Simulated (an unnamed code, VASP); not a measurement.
# Cs: VASP beside the unnamed code

INCAR

```
SYSTEM = Cs
ALGO     = Normal         ! electronic algorithm
EDIFF    = 1E-6           ! SCF threshold, eV
ENCUT    = 520            ! plane-wave cutoff, eV
ISIF     = 2              ! what is computed and relaxed
ISMEAR   = 0              ! smearing method
LASPH    = .True.         ! aspherical terms in the spheres
LCHARG   = .True.         ! write CHGCAR
LELF     = .True.         ! ELF
LREAL    = .False.        ! projectors in reciprocal space
LVHAR    = .True.       
LWAVE    = .False.        ! write WAVECAR
NBANDS   = 10             ! bands
NELM     = 60             ! most SCF steps
PREC     = Accurate       ! precision mode
SIGMA    = 0.2            ! smearing width, eV
```

File KPOINTS:

```
k-points
0
Gamma
  8 8 8
  0 0 0
```

POSCAR

```
Cs
1.0
   -2.8840810378      2.8840810378      2.8840810378
    2.8840810378     -2.8840810378      2.8840810378
    2.8840810378      2.8840810378     -2.8840810378
Cs
1
Direct
    0.0000000000      0.0000000000      0.0000000000
```

Input for the unnamed code:

```yaml
crystal:
  lattice:
    - [-2.8840810378, 2.8840810378, 2.8840810378]
    - [2.8840810378, -2.8840810378, 2.8840810378]
    - [2.8840810378, 2.8840810378, -2.8840810378]
  atoms:
    - { symbol: Cs, position: [0.0, 0.0, 0.0] }
hamiltonian:
  xc: lda
  pseudopotentials:
    kind: paw
    paw:
      Cs: "pseudopotentials/Cs.paw"
basis:
  ecutwfc: 420
  fft_grid_basis: typed
kpoints:
  mp_grid: { grid: [8, 8, 8], shift: [0, 0, 0] }
magnetization:
  spin_polarized: false
scf:
  occupations: { method: gaussian, width: 0.2 }
  lower_state_search: "off"
output:
  stress: true
  write_density: true
  write_potential: true
  elf: true
  volumetric_format: npy
```

Alike in both runs: task single point; functional LDA; k mesh 8 × 8 × 8; occupations gaussian, width 0.2 eV; no spin polarisation.

|  | VASP | unnamed code |
| --- | --- | --- |
| version | VASP 6.6.1 | unnamed code |
| potentials or method | VASP PAW LDA potentials, release 64 (Cs_sv), cutoff 520 eV | plane waves (420 eV) with PAW, scalar-relativistic |
| valence electrons in the cell | 9 | 9 |

```tsv
	VASP	unnamed code	unnamed code less VASP
pressure (GPa)	0.0	0.0	+0.01
```

LDA's correlation is that of Perdew and Zunger in VASP and of Perdew and Wang (1992) in the unnamed code.

Neither program's run includes spin-orbit coupling.

Run times:

- unnamed code: 1.1 s of wall time on 2 threads of an Arm Neoverse V2, started by `dft run input.yaml --threads 2 --pin off --max-ram 5120MiB --backend cpu --events-out ev --progress --plain --runs-dir out`.

Each run was timed once on a shared host, so it is rough. A run may also have computed things that aren't shown. The unnamed code was a development build.
